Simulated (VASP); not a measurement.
# VCoCl2O6 (Fm-3m) in VASP: single point with r2SCAN

Aim: the single point of VCoCl2O6 with r2SCAN.

Program: VASP 6.6.1. These are calculated values, not measurements. Logs are shortened: lines on timing, memory, paths and dates and some standing lists are left out, and cuts for length are marked.

## (1) The cell of the first run

The structure is cubic, space group Fm-3m (No. 225). Conventional cell: a = 7.613 Å, b = 7.613 Å, c = 7.613 Å, α = 90.00°, β = 90.00°, γ = 90.00°. Cl (site symmetry -43m) has 12 O at 2.69 Å and 4 Co at 3.30 Å and 4 V at 3.30 Å within 3.6 Å. Co (site symmetry m-3m) has 6 O at 1.99 Å within 2.6 Å. Within 2.4 Å of O (site symmetry 4mm) lie 1 V at 1.81 Å and 1 Co at 1.99 Å. V (site symmetry m-3m) has 6 O at 1.81 Å within 2.4 Å.

## (2) Single point, r2SCAN

Input file POSCAR:

```
VCoCl2O6
1.0
    0.0000000000      3.8062730000      3.8062730000
    3.8062730000      0.0000000000      3.8062730000
    3.8062730000      3.8062730000      0.0000000000
Cl Co O V
2 1 6 1
Direct
    0.2500000000      0.2500000000      0.2500000000
    0.7500000000      0.7500000000      0.7500000000
    0.0000000000      0.0000000000      0.0000000000
    0.7380000000      0.2620000000      0.2620000000
    0.2620000000      0.7380000000      0.2620000000
    0.2620000000      0.7380000000      0.7380000000
    0.7380000000      0.2620000000      0.7380000000
    0.2620000000      0.2620000000      0.7380000000
    0.7380000000      0.7380000000      0.2620000000
    0.5000000000      0.5000000000      0.5000000000
```

Input file INCAR.step1:

```
ALGO = Normal
EDIFF = 1E-4
ENCUT = 520
GGA = PE
ISMEAR = 0
LASPH = T
LCHARG = F
LREAL = F
LWAVE = T
NBANDS = 47
NELM = 100
PREC = Accurate
SIGMA = 0.1121
```

Input file INCAR.step2:

```
ALGO = Normal
EDIFF = 1E-7
ENCUT = 520
ISIF = 2
ISMEAR = 0
ISTART = 1
LASPH = T
LCHARG = F
LMIXTAU = T
LREAL = F
LWAVE = F
METAGGA = R2SCAN
NBANDS = 47
NELM = 100
PREC = Accurate
SIGMA = 0.1121
```

Input file KPOINTS:

```
k-points
0
Gamma
  8 8 8
```

Potentials or basis: VASP PAW PBE potentials, release 64 (Cl, Co, O, V_sv).

Command:

```console
cat potpaw_PBE.64/Cl/POTCAR potpaw_PBE.64/Co/POTCAR potpaw_PBE.64/O/POTCAR potpaw_PBE.64/V_sv/POTCAR > POTCAR
cp INCAR.step1 INCAR
mpirun -np 1 vasp_std > vasp.out
cp INCAR.step2 INCAR
mpirun -np 1 vasp_std > vasp.out
```

OUTCAR:

```text
EDIFF = 1E-7
   ENCUT = 520
   ISIF = 2
   ISMEAR = 0
   ISTART = 1
   LASPH = T
   LREAL = F
   METAGGA = R2SCAN
   NELM = 100
   PREC = Accurate

 ion  position               nearest neighbor table
   1  0.250  0.250  0.250-
   2  0.750  0.750  0.750-
   3  0.000  0.000  0.000-   4 1.99   5 1.99   6 1.99   7 1.99   8 1.99   9 1.99
   4  0.738  0.262  0.262-  10 1.81   3 1.99
   5  0.262  0.738  0.262-  10 1.81   3 1.99
   6  0.262  0.738  0.738-  10 1.81   3 1.99
   7  0.738  0.262  0.738-  10 1.81   3 1.99
   8  0.262  0.262  0.738-  10 1.81   3 1.99
   9  0.738  0.738  0.262-  10 1.81   3 1.99
  10  0.500  0.500  0.500-   4 1.81   5 1.81   6 1.81   7 1.81   8 1.81   9 1.81

  LATTYP: Found a face centered cubic cell.
 ALAT       =     7.6125460000

  Lattice vectors:

 A1 = (   0.0000000000,   3.8062730000,   3.8062730000)
 A2 = (   3.8062730000,   0.0000000000,   3.8062730000)
 A3 = (   3.8062730000,   3.8062730000,   0.0000000000)

Analysis of symmetry for initial positions (statically):
=====================================================================
 Subroutine PRICEL returns:
 Original cell was already a primitive cell.

 Routine SETGRP: Setting up the symmetry group for a
 face centered cubic supercell.

 Subroutine GETGRP returns: Found 48 space group operations
 (whereof 48 operations were pure point group operations)
 out of a pool of 48 trial point group operations.

The static configuration has the point symmetry O_h .

Analysis of symmetry for dynamics (positions and initial velocities):
=====================================================================
 Subroutine PRICEL returns:
 Original cell was already a primitive cell.

 Routine SETGRP: Setting up the symmetry group for a
 face centered cubic supercell.

 Subroutine GETGRP returns: Found 48 space group operations
 (whereof 48 operations were pure point group operations)
 out of a pool of 48 trial point group operations.

The dynamic configuration has the point symmetry O_h .

 Subroutine INISYM returns: Found 48 space group operations
 (whereof 48 operations are pure point group operations),
 and found     1 'primitive' translations

----------------------------------------------------------------------------------------
[... 114 lines left out ...]
   NFREE  =      0    steps in history (QN), initial steepest desc. (CG)
   ISIF   =      2    stress and relaxation
   ISYM   =      2    0-nonsym 1-usesym 2-fastsym
   POTIM  = 0.5000    time-step for ionic-motion
   TEBEG  =    0.0;   TEEND  =   0.0 temperature during run
   PSTRESS=    0.0 pullay stress
   NELECT =      72.0000    total number of electrons
   NUPDOWN=      -1.0000    fix difference up-down
   EMIN   =  10.00;   EMAX   =-10.00  energy-range for DOS
   EFERMI =   0.00;   METHOD = LEGACY
   ISMEAR =     0;   SIGMA  =   0.11  broadening in eV -4-tet -1-fermi 0-gaus
   EFERMI_NEDOS =   21; number of points for ismear=-14 and -15
   IALGO  =     38    algorithm
   IMIX   =      4    mixing-type and parameters
     AMIX     =   0.40;   BMIX     =  1.00
     AMIX_MAG =   1.60;   BMIX_MAG =  1.00
  volume/ion in A,a.u.               =      11.03        74.43
  Fermi-wavevector in a.u.,A,eV,Ry     =   1.420177  2.683745 27.441617  2.016902
  Thomas-Fermi vector in A             =   2.541120
   LORBIT       =      0    0 simple, 1 ext, 2 COOP (PROOUT), +10 PAW based schemes
   METAGGA = R2SCAN    functional components
   LHFCALC =     F    Hartree Fock is set to
   AEXX    =    0.0000 exact exchange contribution
   IVDW    =     0    specifies the selected vdW correction
   LEPSILON=     F    determine dielectric tensor
   LRPA    =     F    only Hartree local field effects (RPA)
 non-spin polarized calculation
 Gauss-broadening in eV      SIGMA  =   0.11
  energy-cutoff  :      520.00
  volume of cell :      110.29
 maximum number of plane-waves:      2996
   NGX = 21   NGY = 21   NGZ = 21

 number of electron      72.0000038 magnetization

 Free energy of the ion-electron system (eV)
  ---------------------------------------------------
  ext. energy  EPLUGINS =         0.00000000
  ---------------------------------------------------
  free energy    TOTEN  =       -78.22371405 eV

  energy without entropy =      -78.12437975  energy(sigma->0) =      -78.17404690

 E-fermi :   3.4771     XC(G=0): -12.0402

 val. band max:        3.4744484337   @ k =  -0.2500   0.1250   0.0000
 cond. band min:       3.4795098157   @ k =   0.5000   0.3750   0.1250
 fundamental gap:      0.0050613819
 Fermi energy:         3.4771450967

 k-point     1 :       0.0000    0.0000    0.0000
  band No.  band energies     occupation
      1     -63.9179      2.00000
      2     -36.6832      2.00000
      3     -36.6832      2.00000
      4     -36.6832      2.00000
      5     -16.2209      2.00000
      6     -14.6300      2.00000
[... 1189 lines left out ...]
     46       9.6455      0.00000
     47      15.5687      0.00000

 [... further k-points ...]

------------------------ aborting loop because EDIFF is reached ----------------------------------------

  FORCE on cell =-STRESS in cart. coord.  units (eV):
  Direction    XX          YY          ZZ          XY          YZ          ZX
  --------------------------------------------------------------------------------------
  -------------------------------------------------------------------------------------
  Total       -3.1013991     -3.1013991     -3.1013991      0.0000000      0.0000000      0.0000000
  in kB      -45.0545283    -45.0545283    -45.0545283      0.0000000      0.0000000      0.0000000
  external PRESSURE =     -45.0545283 kB  Pullay stress =       0.0000000 kB

 VOLUME and BASIS-vectors are now :
 -----------------------------------------------------------------------------
  energy-cutoff  :      520.00
  volume of cell :      110.29
      direct lattice vectors                 reciprocal lattice vectors
     0.000000000  3.806273000  3.806273000    -0.131362096  0.131362096  0.131362096
     3.806273000  0.000000000  3.806273000     0.131362096 -0.131362096  0.131362096
     3.806273000  3.806273000  0.000000000     0.131362096  0.131362096 -0.131362096

 POSITION                                       TOTAL-FORCE (eV/Angst)
 -----------------------------------------------------------------------------------
      1.90314      1.90314      1.90314         0.000000     -0.000000     -0.000000
      5.70941      5.70941      5.70941         0.000000     -0.000000     -0.000000
      0.00000      0.00000      0.00000         0.000000     -0.000000     -0.000000
      1.99449      3.80627      3.80627        -2.910578     -0.000000     -0.000000
      3.80627      1.99449      3.80627         0.000000     -2.910578     -0.000000
      5.61806      3.80627      3.80627         2.910578     -0.000000     -0.000000
      3.80627      5.61806      3.80627         0.000000      2.910578     -0.000000
      3.80627      3.80627      1.99449         0.000000     -0.000000     -2.910578
      3.80627      3.80627      5.61806         0.000000     -0.000000      2.910578
      3.80627      3.80627      3.80627         0.000000     -0.000000     -0.000000
 -----------------------------------------------------------------------------------
    total drift:                               -0.000000     -0.000000      0.000000

  FREE ENERGIE OF THE ION-ELECTRON SYSTEM (eV)
  ---------------------------------------------------
  free  energy   TOTEN  =       -78.2237140470 eV

  energy  without entropy=      -78.1243797544  energy(sigma->0) =      -78.17404690
```

OUTCAR.step1:

```text
EDIFF = 1E-4
   ENCUT = 520
   GGA = PE
   ISMEAR = 0
[... 1452 lines left out ...]
      3.80627      5.61806      3.80627         0.000000      2.988917      0.000000
      3.80627      3.80627      1.99449         0.000000      0.000000     -2.988917
      3.80627      3.80627      5.61806         0.000000      0.000000      2.988917
      3.80627      3.80627      3.80627         0.000000      0.000000      0.000000
 -----------------------------------------------------------------------------------
    total drift:                               -0.000000     -0.000000      0.000000

  FREE ENERGIE OF THE ION-ELECTRON SYSTEM (eV)
  ---------------------------------------------------
  free  energy   TOTEN  =       -51.7383186580 eV

  energy  without entropy=      -51.6385339237  energy(sigma->0) =      -51.68842629
```

OSZICAR.step1:

```text
N       E                     dE             d eps       ncg     rms          rms(c)
DAV:   1     0.823084050439E+03    0.82308E+03   -0.37399E+04  2790   0.161E+03
DAV:   2     0.894359209697E+01   -0.81414E+03   -0.74919E+03  3015   0.448E+02
DAV:   3    -0.853807396325E+02   -0.94324E+02   -0.87942E+02  3100   0.165E+02
[... 15 lines left out ...]
DAV:  19    -0.517492786647E+02   -0.54119E-02   -0.78056E-02  3872   0.300E+00    0.184E+00
DAV:  20    -0.517400738668E+02    0.92048E-02   -0.11926E-02  3802   0.116E+00    0.114E+00
DAV:  21    -0.517381329217E+02    0.19409E-02   -0.32554E-03  3437   0.667E-01    0.851E-01
DAV:  22    -0.517382762838E+02   -0.14336E-03   -0.87542E-04  3104   0.223E-01    0.769E-01
DAV:  23    -0.517383186580E+02   -0.42374E-04   -0.11524E-04  1495   0.592E-02
   1 F= -.51738319E+02 E0= -.51688426E+02  d E =-.997847E-01
```

It took 12 min on 1 thread of Intel Xeon Platinum 8259CL at 2.50GHz (Skylake/Cascade Lake), shared host; peak memory 0.35 GiB.

Results:

- Free energy: -78.2237 eV
- Pressure: -4.5 GPa
- Largest force: 2.911 eV/Å
- Band gap on the k mesh: zero (bands 36 and 37 overlap by 0.24 eV)

Forces on the atoms (eV/Å):
```
Cl   0.000  0.000  0.000
Cl   0.000  0.000  0.000
Co   0.000  0.000  0.000
O   -2.911  0.000  0.000
O    0.000 -2.911  0.000
O    2.911  0.000  0.000
O    0.000  2.911  0.000
O    0.000  0.000 -2.911
O    0.000  0.000  2.911
V    0.000  0.000  0.000
```

Levels at points of the mesh, in eV from the Fermi level:
```
           k point  band 32  band 33  band 34  band 35  band 36  band 37  band 38  band 39  band 40  band 41
(0.00, 0.00, 0.00)    -0.31    -0.31    -0.23    -0.23    -0.23     0.18     0.18     0.61     0.61     0.61
(0.50, 0.00, 0.00)    -1.08    -1.00    -0.65    -0.63    -0.01    -0.01     0.53     0.53     1.57     1.57
(0.50, 0.50, 0.00)    -1.19    -1.17    -1.17    -0.26     0.17     0.17     0.19     0.36     0.36     0.76
```

Caveat: the cell stands under tension; the PAW data sets were made with another functional, which shifts forces and pressure a little; the run has no spin polarisation; semilocal functionals often make such compounds metallic where correlation or magnetic order opens a gap, which also shifts bond lengths. With open d or f shells a metallic result of r2SCAN can be an artefact of self-interaction; +U or a hybrid may open a gap.
